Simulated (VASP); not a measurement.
# Mg15GaO16 (a cell with a defect) in VASP: relaxation of the atoms with PBEsol

Aim: the relaxation of the atoms of Mg15GaO16 (a cell with a defect) with PBEsol.

Program: VASP 6.6.1. These are calculated values, not measurements. Logs are shortened: lines on timing, memory, paths and dates and some standing lists are left out, and cuts for length are marked.

## Step 1: The cell of the first run

The cell holds a defect, 64 atoms: a = 8.429 Å, b = 8.429 Å, c = 8.429 Å, α = 90.00°, β = 90.00°, γ = 90.00°.

## Step 2: Relaxation of the atoms, PBEsol

The input, INCAR:

```
  PREC = Accurate
  ENCUT = 520
  EDIFF = 1E-7
  ISMEAR = -1
  SIGMA = 0.05
  LREAL = Auto
  LASPH = True
  NELM = 120
  ALGO = Normal
  ISIF = 2
  LWAVE = False
  LCHARG = False
  GGA = PS
  IBRION = 2
  NSW = 100
  EDIFFG = -0.03
  ISYM = -1
  GGA_COMPAT = False
  NELMIN = 4
```

The input, KPOINTS:

```
explicit points
1
Reciprocal
  0.25000000   0.25000000   0.25000000 1
```

The input, POSCAR:

```
Mg15GaO16
1.0
    8.4288080000      0.0000000000      0.0000000000
    0.0000000000      8.4288080000      0.0000000000
    0.0000000000      0.0000000000      8.4288080000
O Mg Ga
32 30 2
Direct
    0.2485550000      0.9972820000      0.0015550000
    0.2505840000      0.0048540000      0.4992870000
    0.2516470000      0.4994650000      0.9995160000
    0.2468750000      0.4993530000      0.5013260000
    0.7503230000      0.9935530000      0.0002520000
    0.7542080000      0.9992150000      0.5011360000
    0.7494990000      0.4974930000      0.9994240000
    0.7488730000      0.5009930000      0.4973150000
    0.9975780000      0.2500920000      0.9985080000
    0.9938710000      0.2516860000      0.5016490000
    0.0017730000      0.7507470000      0.9960710000
    0.0018340000      0.7511170000      0.5010200000
    0.5066610000      0.2466450000      0.0023000000
    0.5016990000      0.2497580000      0.5025260000
    0.4986120000      0.7499900000      0.9959030000
    0.4998040000      0.7495830000      0.4992800000
    0.9996310000      0.0036180000      0.2519870000
    0.9982390000      0.0011350000      0.7479520000
    0.9978740000      0.4985730000      0.2517570000
    0.9976080000      0.5025530000      0.7491620000
    0.4967650000      0.0046470000      0.2535610000
    0.5007170000      0.9961800000      0.7476990000
    0.5005910000      0.5007790000      0.2551710000
    0.5027360000      0.4959480000      0.7501640000
    0.2518100000      0.2502860000      0.2494730000
    0.2491400000      0.2499010000      0.7513690000
    0.2509270000      0.7480700000      0.2464370000
    0.2514140000      0.7470650000      0.7510700000
    0.7508840000      0.2493580000      0.2417590000
    0.7544800000      0.2530550000      0.7527880000
    0.7513770000      0.7496210000      0.2508480000
    0.7443410000      0.7495590000      0.7501010000
    0.9999730000      0.0001980000      0.0045390000
    0.9999590000      0.9992680000      0.4984300000
    0.0014770000      0.4974300000      0.0030640000
    0.0025750000      0.5009410000      0.4965990000
    0.4986600000      0.9999780000      0.9986790000
    0.4985260000      0.0015830000      0.4983920000
    0.4992860000      0.4977260000      0.0020530000
    0.2538260000      0.2485830000      0.5016070000
    0.2520890000      0.7517830000      0.9977710000
    0.2530660000      0.7491270000      0.4997530000
    0.7482390000      0.2506860000      0.0021930000
    0.7490740000      0.2490060000      0.5010680000
    0.7497610000      0.7487630000      0.9983270000
    0.7487820000      0.7515850000      0.4998210000
    0.2530800000      0.9983260000      0.2504460000
    0.2511850000      0.0028920000      0.7497320000
    0.2514720000      0.5030130000      0.2503590000
    0.2509150000      0.4947840000      0.7481120000
    0.7518780000      0.9991830000      0.2517220000
    0.7472990000      0.0063400000      0.7482530000
    0.7486160000      0.4976370000      0.2438940000
    0.7504340000      0.5011500000      0.7456090000
    0.9982640000      0.2500430000      0.2532440000
    0.9990990000      0.2499030000      0.7505970000
    0.0012660000      0.7501430000      0.2529050000
    0.0040520000      0.7480990000      0.7487470000
    0.4974490000      0.2461890000      0.2475120000
    0.5025670000      0.2467930000      0.7513700000
    0.4978470000      0.7510070000      0.2469020000
    0.5006850000      0.7503250000      0.7450190000
    0.4996370000      0.4991730000      0.4988640000
    0.2551710000      0.2483160000      0.9939700000
```

Potentials or basis: VASP PAW PBE potentials, release 64 (O, Mg, Ga_d).

Run with:

```bash
$ cat potpaw_PBE.64/O/POTCAR potpaw_PBE.64/Mg/POTCAR potpaw_PBE.64/Ga_d/POTCAR > POTCAR
$ mpirun -np 1 vasp_std > vasp.out
```

OUTCAR:

```text
PREC = Accurate
   ENCUT = 520
   EDIFF = 1E-7
   ISMEAR = -1
   LREAL = Auto
   LASPH = True
   NELM = 120
   ISIF = 2
   GGA = PS
   IBRION = 2
   NSW = 100
   EDIFFG = -0.03
   ISYM = -1
   NELMIN = 4

 ion  position               nearest neighbor table
   1  0.249  0.997  0.002-  41 2.07  33 2.10  47 2.10  37 2.11  64 2.12  48 2.12
   2  0.251  0.005  0.499-  40 2.05  38 2.09  47 2.10  48 2.11  34 2.11  42 2.16
   3  0.252  0.499  1.000-  39 2.09  35 2.11  49 2.11  64 2.12  50 2.12  41 2.13
   4  0.247  0.499  0.501-  36 2.06  50 2.08  42 2.11  40 2.11  49 2.12  63 2.13
   5  0.750  0.994  0.000-  45 2.06  33 2.11  51 2.12  37 2.12  52 2.13  43 2.17
   6  0.754  0.999  0.501-  34 2.07  52 2.08  46 2.09  51 2.10  44 2.11  38 2.16
[... 76 lines left out ...]
  58  0.004  0.748  0.749-  20 2.07  11 2.08  28 2.09  12 2.09  18 2.13  32 2.19  41 2.96  42 2.97
                            36 2.98  50 2.98  54 2.98  34 2.99  48 2.99  45 3.00  46 3.01  35 3.01
  59  0.497  0.246  0.248-  21 2.04  13 2.07  25 2.07  29 2.14  23 2.15  14 2.15  47 2.93  37 2.95
                            38 2.95  64 2.96  43 2.96  39 2.96  40 2.97  51 2.99  53 3.00  49 3.00
  60  0.503  0.247  0.751-  14 2.10  24 2.10  22 2.11  13 2.12  30 2.12  26 2.14  52 2.89  64 2.92
                            37 2.95  48 2.95  43 2.96  44 2.96  38 2.97  40 2.97  50 2.98  39 2.99
  61  0.498  0.751  0.247-  27 2.08  23 2.11  15 2.12  16 2.13  31 2.14  21 2.14  47 2.93  49 2.95
                            41 2.95  37 2.96  42 2.97  39 2.97  45 2.98  38 2.99  51 2.99  63 3.00
  62  0.501  0.750  0.745-  32 2.05  16 2.07  22 2.07  28 2.10  15 2.11  24 2.14  42 2.94  46 2.94
                            63 2.96  38 2.97  54 2.97  41 2.99  48 2.99  45 2.99  52 3.00  37 3.00
  63  0.500  0.499  0.499-  23 2.05   8 2.10  14 2.10  16 2.11  24 2.12   4 2.13  40 2.96  42 2.96
                            49 2.96  62 2.96  54 2.97  50 2.97  44 2.98  46 2.99  61 3.00  53 3.00
  64  0.255  0.248  0.994-  26 2.05   3 2.12   1 2.12  13 2.12  25 2.15   9 2.17  48 2.92  60 2.92
                            37 2.93  50 2.93  39 2.94  59 2.96  56 2.98  35 3.00  33 3.00  47 3.02

IMPORTANT INFORMATION: All symmetrisations will be switched off!
NOSYMM: (Re-)initialisation of all symmetry stuff for point group C_1.

----------------------------------------------------------------------------------------

                                     Primitive cell

  volume of cell :     598.8230

  direct lattice vectors                    reciprocal lattice vectors
     8.428808000  0.000000000  0.000000000     0.118640738  0.000000000  0.000000000
     0.000000000  8.428808000  0.000000000     0.000000000  0.118640738  0.000000000
     0.000000000  0.000000000  8.428808000     0.000000000  0.000000000  0.118640738

  length of vectors
     8.428808000  8.428808000  8.428808000     0.118640738  0.118640738  0.118640738

  position of ions in fractional coordinates (direct lattice)
     0.248555000  0.997282000  0.001555000
     0.250584000  0.004854000  0.499287000
     0.251647000  0.499465000  0.999516000
     0.246875000  0.499353000  0.501326000
[... 188 lines left out ...]
 conjugate gradient relaxation of ions
 non-spin polarized calculation
  energy-cutoff  :      520.00
  volume of cell :      598.82
 maximum number of plane-waves:     16125
 NGX is ok and might be reduce to    64

--------------------------------------- Ionic step        1  -------------------------------------------

 number of electron     277.9999973 magnetization

 Free energy of the ion-electron system (eV)
  ---------------------------------------------------
  ext. energy  EPLUGINS =         0.00000000
  ---------------------------------------------------
  free energy    TOTEN  =      -393.93877500 eV

  energy without entropy =     -393.93275094  energy(sigma->0) =     -393.93576297

------------------------ aborting loop because EDIFF is reached ----------------------------------------

  FORCE on cell =-STRESS in cart. coord.  units (eV):
  Direction    XX          YY          ZZ          XY          YZ          ZX
  --------------------------------------------------------------------------------------
  -------------------------------------------------------------------------------------
  Total       12.7380158     12.5740268     12.5941129     -0.6515146     -0.7431817     -0.4868301
  in kB       34.0811218     33.6423621     33.6961034     -1.7431559     -1.9884153     -1.3025354
  external PRESSURE =      33.8065291 kB  Pullay stress =       0.0000000 kB
[... 275 lines left out ...]
  FREE ENERGIE OF THE ION-ELECTRON SYSTEM (eV)
  ---------------------------------------------------
  free  energy   TOTEN  =      -394.4485614232 eV

  energy  without entropy=     -394.4378118623  energy(sigma->0) =     -394.44318664

[... ionic steps 4 to 24 ...]

--------------------------------------- Ionic step       25  -------------------------------------------

 number of electron     277.9999946 magnetization

------------------------ aborting loop because EDIFF is reached ----------------------------------------
[... 191 lines left out ...]
--------------------------------------- Ionic step       27  -------------------------------------------

 number of electron     277.9999946 magnetization

 Free energy of the ion-electron system (eV)
  ---------------------------------------------------
  ext. energy  EPLUGINS =         0.00000000
  ---------------------------------------------------
  free energy    TOTEN  =      -395.00795223 eV

  energy without entropy =     -395.00794919  energy(sigma->0) =     -395.00795071

 E-fermi :   7.6962     XC(G=0): -11.4265

 val. band max:        7.0067869870   @ k =   0.2500   0.2500   0.2500
 cond. band min:       8.3856163716   @ k =   0.2500   0.2500   0.2500
 fundamental gap:      1.3788293846
 Fermi energy:         7.6962009948

 k-point     1 :       0.2500    0.2500    0.2500
  band No.  band energies     occupation
      1     -14.2121      2.00000
      2     -13.6649      2.00000
      3     -13.5731      2.00000
      4     -13.5638      2.00000
      5     -13.3210      2.00000
      6     -13.2882      2.00000
[... 143 lines left out ...]
    150      11.3741      0.00000
    151      11.5329      0.00000
 [bands above 151 left out]

------------------------ aborting loop because EDIFF is reached ----------------------------------------

  FORCE on cell =-STRESS in cart. coord.  units (eV):
  Direction    XX          YY          ZZ          XY          YZ          ZX
  --------------------------------------------------------------------------------------
  -------------------------------------------------------------------------------------
  Total       10.7495686     10.7542601     10.9695829     -0.4187852     -0.6690341     -0.6649693
  in kB       28.7609439     28.7734961     29.3496017     -1.1204782     -1.7900303     -1.7791547
  external PRESSURE =      28.9613472 kB  Pullay stress =       0.0000000 kB
[... 79 lines left out ...]
  FREE ENERGIE OF THE ION-ELECTRON SYSTEM (eV)
  ---------------------------------------------------
  free  energy   TOTEN  =      -395.0079522299 eV

  energy  without entropy=     -395.0079491907  energy(sigma->0) =     -395.00795071

 reached required accuracy - stopping structural energy minimisation
```

It took 1.7 h on 1 thread of AMD EPYC 7R13 (Zen 3), shared host; peak memory 0.67 GiB.

Results:

```
Free energy                  : -395.0080 eV
Energy gained by relaxing    : 16.7 meV/atom
Ionic steps                  : 27
Pressure after relaxing      : 2.9 GPa
Largest force after relaxing : 0.016 eV/Å
Band gap on the k mesh       : 1.38 eV
```

Forces on the atoms (eV/Å):
```
O   -0.007 -0.011  0.002
O   -0.003  0.000  0.003
O    0.004 -0.016 -0.001
O    0.006  0.008 -0.003
O    0.005 -0.001  0.003
O   -0.002  0.004 -0.001
O    0.001  0.003 -0.002
O    0.004  0.005 -0.003
O   -0.003 -0.002  0.010
O    0.003  0.005 -0.003
O   -0.005 -0.005 -0.003
O   -0.001  0.004  0.001
O   -0.011 -0.004  0.001
O    0.004 -0.003 -0.006
O    0.008 -0.004 -0.004
O    0.008  0.006 -0.002
O   -0.001  0.005  0.002
O    0.000 -0.001  0.004
O    0.003  0.001  0.000
O    0.002 -0.001  0.003
O   -0.004 -0.004 -0.001
O   -0.002 -0.001  0.004
O    0.004 -0.001 -0.006
O    0.001  0.002 -0.003
O   -0.001  0.002 -0.009
O   -0.001  0.001  0.006
O    0.002 -0.001  0.002
O    0.000 -0.002 -0.007
O   -0.001  0.003  0.011
O   -0.002  0.002 -0.005
O   -0.005  0.003 -0.004
O    0.007 -0.002 -0.001
Mg  -0.001 -0.009 -0.001
Mg   0.002  0.004  0.007
Mg   0.002  0.000  0.001
Mg   0.002  0.008  0.002
Mg   0.000 -0.007  0.000
Mg  -0.004  0.008  0.002
Mg   0.006 -0.002 -0.003
Mg  -0.005  0.008  0.010
Mg  -0.002 -0.003 -0.004
Mg  -0.004  0.000 -0.001
Mg  -0.003 -0.007  0.001
Mg  -0.002  0.004  0.004
Mg   0.010  0.006  0.000
Mg   0.000  0.006 -0.009
Mg  -0.009 -0.005  0.000
Mg  -0.007 -0.002  0.004
Mg   0.001 -0.001  0.000
Mg   0.003 -0.002 -0.001
Mg  -0.001 -0.004 -0.006
Mg   0.004 -0.001  0.008
Mg   0.001  0.009 -0.004
Mg   0.001  0.001  0.003
Mg  -0.001  0.002 -0.001
Mg  -0.009 -0.003  0.011
Mg   0.004  0.004 -0.005
Mg   0.006  0.003  0.002
Mg  -0.002  0.000 -0.002
Mg   0.004  0.001  0.002
Mg  -0.004  0.000  0.000
Mg   0.000  0.001 -0.004
Ga  -0.001  0.001 -0.002
Ga  -0.005 -0.014 -0.002
```

Step by step:
```tsv
step	energy change (eV)	largest force (eV/Å)	pressure (GPa)
1	0.0000	0.9569	3.38
2	-0.4895	0.4559	3.03
3	-0.5098	0.4541	3.00
4	-0.6194	0.3047	2.90
5	-0.6366	0.2180	2.86
6	-0.6760	0.3176	2.83
7	-0.7620	0.7810	2.79
8	-0.3289	1.4349	3.21
9	-0.7669	0.8299	2.79
10	-0.7692	0.8924	2.80
11	-0.7764	0.9009	2.80
12	-0.7948	0.9091	2.81
13	-0.8078	0.8453	2.85
14	-0.8312	0.8057	2.85
15	-0.8924	0.6765	2.86
16	-0.9712	0.3755	2.88
17	-0.9446	0.5745	3.04
18	-0.9908	0.3381	2.93
19	-1.0112	0.2894	2.92
20	-1.0498	0.1544	2.90
21	-1.0291	0.3479	2.94
22	-1.0573	0.1217	2.90
23	-1.0622	0.0913	2.90
24	-1.0671	0.0743	2.90
25	-1.0685	0.0324	2.90
26	-1.0688	0.0413	2.90
27	-1.0692	0.0165	2.90
```

Levels at points of the mesh, in eV from the valence-band top:
```
           k point  band 137  band 138  band 139  band 140  band 141  band 142
(0.25, 0.25, 0.25)     -3.89     -3.89      0.00      1.38      2.55      3.03
```

Caveat: the PAW data sets were made with another functional, which shifts forces and pressure a little.
